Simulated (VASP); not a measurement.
Input of a VASP 6.6.1 run:

INCAR

```
SYSTEM = Si
PREC = Accurate
ENCUT = 400
EDIFF = 1E-6
ISMEAR = -1
SIGMA = 0.05
LREAL = .FALSE.
LASPH = .TRUE.
NELM = 120
ALGO = Normal
ISIF = 2
LWAVE = .FALSE.
LCHARG = .FALSE.
GGA = PS
NBANDS = 48
GGA_COMPAT = .FALSE.
```

File KPOINTS:

```
Automatic mesh
0
G
  2 2 2
  0 0 0
```

The input POSCAR:

```
Si
1.0
    0.0000000000      5.4300000000      5.4300000000
    5.4300000000      0.0000000000      5.4300000000
    5.4300000000      5.4300000000      0.0000000000
Si
17
Direct
    0.0391252302     -0.0076519337      0.0460497238
    0.1456998158      0.1660865562      0.1545764273
   -0.0033885820      0.0623388582      0.5495395948
    0.1640331492      0.1637569061      0.6639226519
    0.0140147330      0.5166850829     -0.0141988950
    0.1282780847      0.6175966851      0.1370441989
   -0.0078453039      0.5588950276      0.6606077348
    0.2250276243      0.6947145488      0.6667771639
    0.5068047882      0.0440791897      0.0133609576
    0.6667587477      0.1628545120      0.0989686924
    0.5330018416      0.0197974217      0.4811602210
    0.6713167587      0.0515193370      0.6567127072
    0.4927532228      0.5154788214      0.0105432781
    0.6141712707      0.6594567219      0.1206537753
    0.5509852670      0.4684622468      0.4970073665
    0.6722836096      0.6211049724      0.6021915285
    0.3002302026      0.4545211786      0.3817955801
```

Potentials or basis: VASP PAW PBE potentials, release 64 (Si).

The run is started by

```bash
$ cat potpaw_PBE.64/Si/POTCAR > POTCAR
$ mpirun -np 1 vasp_std > vasp.out
```

(1) What does it give for the band gap on the k mesh?

(2) Estimate the largest force.

## Answers

(1) zero (bands 34 and 35 overlap by 0.23 eV).

(2) 2.989 eV/Å.

Caveat: the k points lie up to 0.50 Å⁻¹ apart; the PAW data sets were made with another functional, which shifts forces and pressure a little.

Timing: the PBEsol single point behind this (17 atoms in its input) took 2.3 min of wall time on one MPI rank of Intel Xeon (Emerald Rapids). The host was shared with other jobs.
